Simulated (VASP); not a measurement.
# SiO2 (Imma) in VASP: settings compared, part 2 of 2

VASP 6.6.1. Earlier steps stand in the parts before.

### Step 3. Single point, BLYP

This run uses another cell than the first one, of 19.24 Å³/atom.

The input, INCAR:

```
PREC = Accurate ; ENCUT = 520
EDIFF = 1E-6 ; ISMEAR = -1
SIGMA = 0.05 ; LREAL = F
LASPH = T ; NELM = 80
ALGO = Normal ; ISIF = 2
LWAVE = F ; LCHARG = F
GGA = B5 ; ALDAX = 1.0
AGGAX = 1.0 ; AGGAC = 1.0
ALDAC = 0.0 ; NBANDS = 44
```

The input, KPOINTS:

```
Automatic mesh
0
Gamma
  6 6 6
```

The input, POSCAR:

```
SiO2
1.0
   -2.6513851066      4.8698448600      4.4693886475
    2.6513851066     -4.8698448600      4.4693886475
    2.6513851066      4.8698448600     -4.4693886475
Si O
4 8
Direct
    0.2594037945      0.8462073278      0.4131964666
    0.0669891388      0.1537926722      0.9131964666
    0.7405962055      0.1537926722      0.5868035334
    0.9330108612      0.8462073278      0.0868035334
    0.5000000000      0.0000000000      0.5000000000
    0.0000000000      0.0000000000      0.0000000000
    0.7972422514      0.0000000000      0.2972422514
    0.2027577486      0.5000000000      0.2027577486
    0.2027577486      0.0000000000      0.7027577486
    0.7972422514      0.5000000000      0.7972422514
    0.8634025860      0.1134025860      0.7500000000
    0.1365974140      0.8865974140      0.2500000000
```

Potentials or basis: VASP PAW PBE potentials, release 64 (Si, O).

The run is started by

```
cat potpaw_PBE.64/Si/POTCAR potpaw_PBE.64/O/POTCAR > POTCAR
mpirun -np 1 vasp_std > vasp.out
```

OUTCAR:

```text
PREC = Accurate
   ENCUT = 520
   EDIFF = 1E-6
   ISMEAR = -1
   LREAL = F
   LASPH = T
   NELM = 80
   ISIF = 2
   GGA = B5

 ion  position               nearest neighbor table
   1  0.259  0.846  0.413-   5 1.61   8 1.63   9 1.63  12 1.63
   2  0.067  0.154  0.913-   6 1.61   9 1.63   8 1.63  11 1.63
   3  0.741  0.154  0.587-   5 1.61  10 1.63   7 1.63  11 1.63
   4  0.933  0.846  0.087-   6 1.61   7 1.63  10 1.63  12 1.63
   5  0.500  0.000  0.500-   1 1.61   3 1.61
   6  0.000  0.000  0.000-   2 1.61   4 1.61
   7  0.797  0.000  0.297-   4 1.63   3 1.63
   8  0.203  0.500  0.203-   1 1.63   2 1.63
   9  0.203  0.000  0.703-   2 1.63   1 1.63
  10  0.797  0.500  0.797-   3 1.63   4 1.63
  11  0.863  0.113  0.750-   2 1.63   3 1.63
  12  0.137  0.887  0.250-   4 1.63   1 1.63

  LATTYP: Found a body centered orthorhombic cell.
 ALAT       =     5.3027702132
 B/A-ratio  =     1.6856806793
 C/A-ratio  =     1.8367172871

  Lattice vectors:

[... 211 lines left out ...]
      3     -19.3856      2.00000
      4     -19.3367      2.00000
      5     -18.8033      2.00000
      6     -18.7583      2.00000
[... 1117 lines left out ...]
     43       9.4298      0.00000
     44       9.7045      0.00000

 [... further k-points ...]

------------------------ aborting loop because EDIFF is reached ----------------------------------------

  FORCE on cell =-STRESS in cart. coord.  units (eV):
  Direction    XX          YY          ZZ          XY          YZ          ZX
  --------------------------------------------------------------------------------------
  -------------------------------------------------------------------------------------
  Total        0.7808983      0.7709861      0.6925128      0.0000000      0.0000000      0.0000000
  in kB        5.4201216      5.3513221      4.8066481      0.0000000      0.0000000      0.0000000
  external PRESSURE =       5.1926972 kB  Pullay stress =       0.0000000 kB

 VOLUME and BASIS-vectors are now :
 -----------------------------------------------------------------------------
  energy-cutoff  :      520.00
  volume of cell :      230.83
      direct lattice vectors                 reciprocal lattice vectors
    -2.651385107  4.869844860  4.469388647     0.000000000  0.102672675  0.111872124
     2.651385107 -4.869844860  4.469388647     0.188580678  0.000000000  0.111872124
     2.651385107  4.869844860 -4.469388647     0.188580678  0.102672675  0.000000000

 POSITION                                       TOTAL-FORCE (eV/Angst)
 -----------------------------------------------------------------------------------
      2.65139     -0.84544      3.09467         0.000000      0.037014      0.023626
      2.65139      4.02441     -3.09467         0.000000      0.037014     -0.023626
      0.00000      5.71528      1.37472        -0.000000     -0.037014     -0.023626
      0.00000      0.84544      7.56406         0.000000     -0.037014      0.023626
      0.00000      4.86984      0.00000         0.000000     -0.000000      0.000000
      0.00000      0.00000      0.00000         0.000000     -0.000000      0.000000
     -1.32569      5.32997      2.23469         0.000000     -0.021471     -0.000000
      1.32569     -0.46012      2.23469         0.000000      0.021471      0.000000
      1.32569      4.40972     -2.23469         0.000000      0.021471      0.000000
      1.32569      5.32997      2.23469         0.000000     -0.021471     -0.000000
      0.00000      7.30477      1.01368         0.000000     -0.000000     -0.019850
      2.65139     -2.43492      3.45571        -0.000000     -0.000000      0.019850
 -----------------------------------------------------------------------------------
    total drift:                               -0.000000     -0.000004      0.000003

  FREE ENERGIE OF THE ION-ELECTRON SYSTEM (eV)
  ---------------------------------------------------
  free  energy   TOTEN  =       -91.3932311215 eV

  energy  without entropy=      -91.3932311215  energy(sigma->0) =      -91.39323112
```

OSZICAR:

```text
N       E                     dE             d eps       ncg     rms          rms(c)
DAV:   1     0.466524054577E+03    0.46652E+03   -0.30626E+04  4064   0.127E+03
DAV:   2    -0.605619644993E+02   -0.52709E+03   -0.50779E+03  5324   0.306E+02
DAV:   3    -0.106034178145E+03   -0.45472E+02   -0.45238E+02  4932   0.970E+01
DAV:   4    -0.106765639953E+03   -0.73146E+00   -0.72971E+00  5056   0.136E+01
DAV:   5    -0.106781479928E+03   -0.15840E-01   -0.15827E-01  5000   0.192E+00    0.283E+01
DAV:   6    -0.914658455770E+02    0.15316E+02   -0.62816E+01  4772   0.357E+01    0.121E+01
DAV:   7    -0.914679264818E+02   -0.20809E-02   -0.18673E+00  4824   0.540E+00    0.474E+00
DAV:   8    -0.914034494709E+02    0.64477E-01   -0.91024E-02  5080   0.176E+00    0.201E+00
DAV:   9    -0.913891845764E+02    0.14265E-01   -0.53625E-02  5112   0.129E+00    0.237E-01
DAV:  10    -0.913929677173E+02   -0.37831E-02   -0.57793E-03  4408   0.383E-01    0.154E-01
DAV:  11    -0.913931991317E+02   -0.23141E-03   -0.27337E-03  4416   0.286E-01    0.548E-02
DAV:  12    -0.913932497934E+02   -0.50662E-04   -0.21605E-04  4788   0.795E-02    0.193E-02
DAV:  13    -0.913932528283E+02   -0.30349E-05   -0.26973E-05  4668   0.318E-02    0.110E-02
DAV:  14    -0.913932313765E+02    0.21452E-04   -0.66501E-05  4380   0.396E-02    0.450E-03
DAV:  15    -0.913932311215E+02    0.25497E-06   -0.46396E-06  4400   0.138E-02
   1 F= -.91393231E+02 E0= -.91393231E+02  d E =-.629564E-10
```

Wall time 20 min (1 thread of Intel Xeon Platinum 8259CL at 2.50GHz (Skylake/Cascade Lake), shared host); peak memory 0.56 GiB.

What came out:

| Property | Result |
| --- | --- |
| Free energy | -91.3932 eV |
| Pressure | 0.5 GPa |
| Largest force | 0.044 eV/Å |
| Band gap on the k mesh | 5.41 eV |

Forces in eV/Å, atoms in the order of the input:
```
Si   0.000  0.037  0.024
Si   0.000  0.037 -0.024
Si   0.000 -0.037 -0.024
Si   0.000 -0.037  0.024
O    0.000  0.000  0.000
O    0.000  0.000  0.000
O    0.000 -0.021  0.000
O    0.000  0.021  0.000
O    0.000  0.021  0.000
O    0.000 -0.021  0.000
O    0.000  0.000 -0.020
O    0.000  0.000  0.020
```

Levels at points of the mesh, in eV from the valence-band top:
```
           k point  band 30  band 31  band 32  band 33  band 34  band 35
(0.00, 0.00, 0.00)    -0.67    -0.42     0.00     5.41     8.38     8.52
(0.50, 0.00, 0.00)    -0.50    -0.28    -0.14     6.35     6.93     8.45
(0.00, 0.50, 0.00)    -0.79    -0.69    -0.20     7.44     7.83     8.40
(0.50, 0.50, 0.00)    -0.91    -0.37    -0.37     7.61     7.61     8.88
(0.50, 0.50, 0.50)    -0.23    -0.20    -0.02     7.25     7.30     7.74
```

Caveat: the PAW data sets were made with another functional, which shifts forces and pressure a little. A k mesh can miss the band edges.

### Step 4. Relaxation of cell and atoms, PBEsol+D4

The input, INCAR:

```
SYSTEM = SiO2
  PREC = Accurate
  ENCUT = 600
  EDIFF = 1E-7
  ISMEAR = -1
  SIGMA = 0.05
  LREAL = .FALSE.
  LASPH = .TRUE.
  NELM = 120
  ALGO = Normal
  ISIF = 3
  LWAVE = .FALSE.
  LCHARG = .FALSE.
  GGA = PS
  IVDW = 13
  IBRION = 2
  NSW = 60
  EDIFFG = -0.01
  GGA_COMPAT = .FALSE.
  NELMIN = 4
  KPAR = 4
```

The input, KPOINTS:

```
Automatic mesh
0
G
  6 6 6
  0 0 0
```

The input, POSCAR:

```
SiO2
1.0
   -2.6233364600      4.7767535050      4.4416747250
    2.6233364600     -4.7767535050      4.4416747250
    2.6233364600      4.7767535050     -4.4416747250
Si O
4 8
Direct
    0.2603409800      0.8449448900      0.4153960900
    0.0704512000      0.1550551100      0.9153960900
    0.7396590200      0.1550551100      0.5846039100
    0.9295488000      0.8449448900      0.0846039100
    0.5000000000      0.0000000000      0.5000000000
    0.0000000000      0.0000000000      0.0000000000
    0.7931754100      0.0000000000      0.2931754100
    0.2068245900      0.5000000000      0.2068245900
    0.2068245900      0.0000000000      0.7068245900
    0.7931754100      0.5000000000      0.7931754100
    0.8693111300      0.1193111300      0.7500000000
    0.1306888700      0.8806888700      0.2500000000
```

The run is started by

```
cat potpaw_PBE.64/Si/POTCAR potpaw_PBE.64/O/POTCAR > POTCAR
mpirun -np 4 vasp_std > vasp.out
```

Wall time 71 min (4 MPI ranks of Intel Xeon Platinum 8488C (Sapphire Rapids), shared host); peak memory 0.7 GiB.

Results (log left out):

| Quantity | Value |
| --- | --- |
| Free energy | -99.4759 eV |
| Relaxed volume | 17.95 Å³/atom |
| Relaxed cell | a = 6.915 Å, b = 6.915 Å, c = 6.915 Å, α = 135.18°, β = 98.72°, γ = 98.00° |
| Space group after relaxing (to 0.1 Å) | Imma (No. 74) |
| Energy gained by relaxing | 2.9 meV/atom |
| Ionic steps | 59 |
| Pressure after relaxing | 0.0 GPa |
| Largest force after relaxing | 0.009 eV/Å |
| Band gap on the k mesh | 5.49 eV |
| Dispersion energy per atom | -0.070 eV |

Forces on the atoms (eV/Å):
```
Si   0.000  0.001  0.005
Si   0.000  0.001 -0.005
Si   0.000 -0.001 -0.005
Si   0.000 -0.001  0.005
O    0.000  0.000  0.000
O    0.000  0.000  0.000
O    0.000 -0.002  0.000
O    0.000  0.002  0.000
O    0.000  0.002  0.000
O    0.000 -0.002  0.000
O    0.000  0.000  0.009
O    0.000  0.000 -0.009
```

The path:
| step | energy change (eV) | largest force (eV/Å) | pressure (GPa) | volume (Å³) |
| --- | --- | --- | --- | --- |
| 1 | 0.0000 | 0.1989 | 1.70 | 222.64 |
| 3 | -0.0165 | 0.0497 | -0.05 | 225.37 |
| 5 | -0.0168 | 0.0610 | -0.03 | 225.23 |
| 7 | -0.0171 | 0.0274 | -0.03 | 225.17 |
| 9 | -0.0175 | 0.0176 | 0.00 | 224.91 |
| 11 | -0.0176 | 0.0242 | 0.07 | 224.72 |
| 13 | -0.0178 | 0.0284 | 0.00 | 224.76 |
| 15 | -0.0179 | 0.0314 | -0.05 | 224.82 |
| 17 | -0.0183 | 0.0158 | -0.06 | 224.72 |
| 19 | -0.0187 | 0.0392 | -0.06 | 224.54 |
| 21 | -0.0193 | 0.0435 | 0.07 | 224.11 |
| 23 | -0.0194 | 0.0666 | 0.11 | 223.97 |
| 25 | -0.0197 | 0.0653 | 0.12 | 223.86 |
| 27 | -0.0208 | 0.0606 | 0.20 | 223.34 |
| 29 | -0.0237 | 0.0816 | 0.39 | 221.29 |
| 31 | -0.0263 | 0.1190 | -0.08 | 221.16 |
| 33 | -0.0278 | 0.0243 | -0.50 | 220.72 |
| 35 | -0.0300 | 0.1057 | -0.20 | 219.16 |
| 37 | -0.0312 | 0.0538 | 0.04 | 218.08 |
| 39 | -0.0321 | 0.0356 | 0.09 | 217.49 |
| 41 | -0.0338 | 0.0142 | -0.04 | 216.40 |
| 43 | -0.0339 | 0.0245 | -0.01 | 216.21 |
| 45 | -0.0341 | 0.0414 | 0.08 | 215.90 |
| 47 | -0.0342 | 0.0222 | 0.11 | 215.70 |
| 49 | -0.0343 | 0.0279 | -0.04 | 215.81 |
| 51 | -0.0344 | 0.0500 | -0.09 | 215.74 |
| 53 | -0.0345 | 0.0200 | -0.05 | 215.70 |
| 55 | -0.0346 | 0.0174 | 0.03 | 215.44 |
| 57 | -0.0346 | 0.0151 | 0.02 | 215.42 |
| 59 | -0.0347 | 0.0086 | -0.04 | 215.46 |

Final structure:
```cif
data_structure
_symmetry_space_group_name_H-M 'P 1'
_symmetry_Int_Tables_number 1
_cell_length_a 6.9150
_cell_length_b 6.9150
_cell_length_c 6.9150
_cell_angle_alpha 135.182
_cell_angle_beta 98.717
_cell_angle_gamma 97.996
_cell_volume 215.46
loop_
_atom_site_label
_atom_site_type_symbol
_atom_site_fract_x
_atom_site_fract_y
_atom_site_fract_z
_atom_site_occupancy
Si1 Si 0.26667 0.83809 0.42857 1
Si2 Si 0.09048 0.16191 0.92857 1
Si3 Si 0.73333 0.16191 0.57143 1
Si4 Si 0.90952 0.83809 0.07143 1
O1 O 0.50000 0.00000 0.50000 1
O2 O 0.00000 0.00000 0.00000 1
O3 O 0.76625 0.00000 0.26625 1
O4 O 0.23375 0.50000 0.23375 1
O5 O 0.23375 0.00000 0.73375 1
O6 O 0.76625 0.50000 0.76625 1
O7 O 0.89717 0.14717 0.75000 1
O8 O 0.10283 0.85283 0.25000 1
```

Levels at points of the mesh, in eV from the valence-band top:
```csv
k point,band 30,band 31,band 32,band 33,band 34,band 35
"(0.00, 0.00, 0.00)",-0.74,-0.47,0.00,5.49,8.45,8.63
"(0.50, 0.00, 0.00)",-0.54,-0.35,-0.23,6.53,7.04,8.46
"(0.00, 0.50, 0.00)",-0.82,-0.79,-0.25,7.59,7.88,8.43
"(0.50, 0.50, 0.00)",-0.93,-0.49,-0.49,7.76,7.76,8.82
"(0.50, 0.50, 0.50)",-0.35,-0.30,0.00,7.47,7.48,7.83
```

Caveat: the PAW data sets were made with another functional, which shifts forces and pressure a little.

### Step 5. Overview

```tsv
task	level	cell	cutoff (eV)	gap on the mesh (eV)	pressure (GPa)	largest force (eV/Å)
single point	PBEsol	a = 7.030 Å, angles 136.2, 94.4, 101.6°, 12 atoms, atomic positions A	520	5.56	2.1	0.21
single point	BLYP	a = 7.122 Å, angles 136.3, 93.7, 102.3°, 12 atoms, atomic positions B	520	5.41	0.5	0.04
relaxation of cell and atoms	PBEsol+D4	relaxed from a = 7.030 Å, angles 136.2, 94.4, 101.6°, 12 atoms, atomic positions A	600	5.49	0.0	0.01
```

Alike in all rows: potentials or basis VASP PAW PBE potentials, release 64 (Si, O); no spin polarisation; k mesh 6 × 6 × 6; smearing fermi-dirac 0.05 eV.

Caveats: the PAW data sets were made with another functional, which shifts forces and pressure a little.

Total energies depend on the potentials used, so only differences within one code and one set of settings carry meaning.
